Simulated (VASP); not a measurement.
K3Zn2:

```xyz
5
Lattice="5.6246 0.0000 0.0000 -2.8123 4.8710 0.0000 0.0000 0.0000 5.1015" Properties=species:S:1:pos:R:3 pbc="T T T"
K     2.8123    0.0000    2.5508
K    -1.4061    2.4355    2.5508
K     1.4061    2.4355    2.5508
Zn    0.0000    0.0000    3.5658
Zn    0.0000    0.0000    1.5357
```

The cell was generated, and may not be a known phase.

* Program: VASP 6.6.1
* Task: relaxation of cell and atoms
* Functional: PBE
* Potentials or basis: VASP PAW PBE potentials, release 64 (K_sv, Zn)
* Cutoff: 600 eV
* k mesh: 6 × 6 × 4
* Occupations: gaussian, width 0.1 eV
* Spin: no spin polarisation

At the start: pressure 16.4 GPa; volume 27.95 Å³/atom.

Q: Where does the relaxation end?

A: Over 23 steps the energy falls by 1122.2 meV/atom and the volume is 48.91 Å³/atom (+75.0 %); space group P6/mmm (No. 191, to 0.1 Å) before and after.

Step by step:
| step | energy change (eV) | largest force (eV/Å) | pressure (GPa) | volume (Å³) |
| --- | --- | --- | --- | --- |
| 1 | 0.0000 | 6.0938 | 16.37 | 139.77 |
| 2 | -4.3047 | 0.0207 | 2.11 | 205.46 |
| 3 | -4.4830 | 0.2242 | 1.44 | 218.63 |
| 4 | -4.6211 | 0.7256 | 0.67 | 246.57 |
| 5 | -4.6192 | 0.8481 | 0.58 | 252.54 |
| 6 | -4.7499 | 0.6589 | 0.32 | 261.36 |
| 7 | -4.9588 | 0.2676 | -0.27 | 288.24 |
| 8 | -4.9837 | 0.1278 | -0.59 | 298.15 |
| 9 | -5.2724 | 0.1364 | -1.09 | 285.98 |
| 10 | -4.0559 | 8.9779 | 3.17 | 246.45 |
| 11 | -5.3905 | 0.1966 | -1.00 | 280.83 |
| 12 | -5.4267 | 2.0169 | -0.03 | 264.07 |
| 13 | -5.4900 | 0.7188 | -0.70 | 273.33 |
| 14 | -5.4971 | 0.9493 | -0.58 | 271.13 |
| 15 | -5.5435 | 1.0737 | 0.00 | 257.91 |
| 16 | -5.5450 | 1.0662 | -0.09 | 259.70 |
| 17 | -5.5925 | 0.2030 | -0.07 | 255.50 |
| 18 | -5.5937 | 0.0319 | -0.08 | 256.05 |
| 19 | -5.6001 | 0.0166 | -0.13 | 255.19 |
| 20 | -5.6048 | 0.0167 | -0.24 | 252.80 |
| 21 | -5.6054 | 0.0092 | -0.21 | 253.42 |
| 22 | -5.6088 | 0.0124 | -0.13 | 249.98 |
| 23 | -5.6108 | 0.0191 | 0.00 | 244.55 |

Final structure:
```xyz
5
Lattice="7.7388 0.0000 0.0000 -3.8694 6.7020 0.0000 0.0000 0.0000 4.7150" Properties=species:S:1:pos:R:3 pbc="T T T"
K     3.8694    0.0000    2.3575
K    -1.9347    3.3510    2.3575
K     1.9347    3.3510    2.3575
Zn    0.0000    0.0000    3.5346
Zn    0.0000    0.0000    1.1805
```

Caveat: the volume moved by over 15 % at a fixed basis, so the end points are rough.

The PBE cell relaxation behind this (5 atoms in its input) took 57 min (wall time) on one MPI rank of AMD EPYC 9R45 (Zen 5). The command was `mpirun -np 1 vasp_std > vasp.out`. The host was shared, so the time is rough.
